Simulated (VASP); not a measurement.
Input of a VASP 6.6.1 run:

The input INCAR:

```
SYSTEM = Ti3S2
  PREC = Accurate
  ENCUT = 520
  EDIFF = 1E-6
  ISMEAR = -1
  SIGMA = 0.05
  LREAL = .False.
  LASPH = .True.
  NELM = 60
  ALGO = Normal
  ISIF = 2
  LWAVE = .False.
  LCHARG = .True.
  GGA = PS
  LELF = .True.
  LVHAR = .True.
  NBANDS = 32
```

Contents of KPOINTS:

```
Automatic mesh
0
Gamma
  6 6 6
  0 0 0
```

File POSCAR:

```
Ti3S2
1.0
    2.6818084924      1.5483428550      3.2000133092
   -2.6818084924      1.5483428550      3.2000133092
    0.0000000000     -3.0966857100      3.2000133092
Ti S
3 2
Direct
    0.0000000000      0.3363883209      0.6636116791
    0.6636116791      0.0000000000      0.3363883209
    0.3363883209      0.6636116791      0.0000000000
    0.1676345933      0.1676345933      0.1676345933
    0.8323654067      0.8323654067      0.8323654067
```

Potentials or basis: VASP PAW PBE potentials, release 64 (Ti_sv, S).

The run is started by

```bash
$ cat potpaw_PBE.64/Ti_sv/POTCAR potpaw_PBE.64/S/POTCAR > POTCAR
$ mpirun -np 1 vasp_std > vasp.out
```

(1) What does it give for the band gap on the k mesh?

(2) What does it give for the largest force?

(3) Predict the pressure.

Answers

(1) zero (bands 24 and 25 overlap by 0.21 eV).

(2) 0.008 eV/Å.

(3) 0.2 GPa.

Caveat: the PAW data sets were made with another functional, which shifts forces and pressure a little.

Time and hardware: the PBEsol single point behind this (5 atoms in its input) took 36 s of wall time on one MPI rank of Intel Xeon 6975P-C (Granite Rapids). The host was shared with other jobs, which can slow a run.
